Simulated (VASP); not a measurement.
Input of a VASP 6.6.1 run:

Contents of INCAR:

```
ALGO     = Fast           # electronic algorithm
EDIFF    = 1E-6           # SCF threshold, eV
ENCUT    = 520            # plane-wave cutoff, eV
GGA      = PE             # functional
ISIF     = 2              # what is computed and relaxed
ISMEAR   = 0              # smearing method
IVDW     = 12             # dispersion correction
LASPH    = True           # aspherical terms in the spheres
LCHARG   = True           # write CHGCAR
LELF     = True           # ELF
LREAL    = False          # projectors in reciprocal space
LVHAR    = True         
LWAVE    = False          # write WAVECAR
NBANDS   = 21             # bands
NELM     = 100            # most SCF steps
PREC     = Accurate       # precision mode
SIGMA    = 0.15           # smearing width, eV
```

The input KPOINTS:

```
k-points
0
Gamma
  21 21 6
```

POSCAR

```
B2O
1.0
    2.5429963661      0.0000000000      0.0000000000
   -1.2714981830      2.2022994547      0.0000000000
    0.0000000000      0.0000000000      8.9210855518
B O
4 2
Direct
    0.0000000000      0.0000000000      0.4099026039
    0.0000000000      0.0000000000      0.5900973961
    0.6666666667      0.3333333333      0.0293462865
    0.3333333333      0.6666666667      0.9706537135
    0.6666666667      0.3333333333      0.3525784977
    0.3333333333      0.6666666667      0.6474215023
```

Potentials or basis: VASP PAW PBE potentials, release 64 (B, O).

The run is started by

```bash
$ cat potpaw_PBE.64/B/POTCAR potpaw_PBE.64/O/POTCAR > POTCAR
$ mpirun -np 1 vasp_std > vasp.out
```

(1) What does it give for the largest force?

(2) What does it give for the band gap on the k mesh?

## Answers

(1) 1.660 eV/Å.

(2) zero (bands 12 and 13 overlap by 4.40 eV).

Caveat: forces of over 1 eV/Å act on the atoms, so gaps and moduli don't describe the material at rest.

Time and hardware: the PBE+D3(BJ) single point behind this (6 atoms in its input) took 9.6 min of wall time on one MPI rank of virtual AMD Turin. The host was shared, so the time is rough.
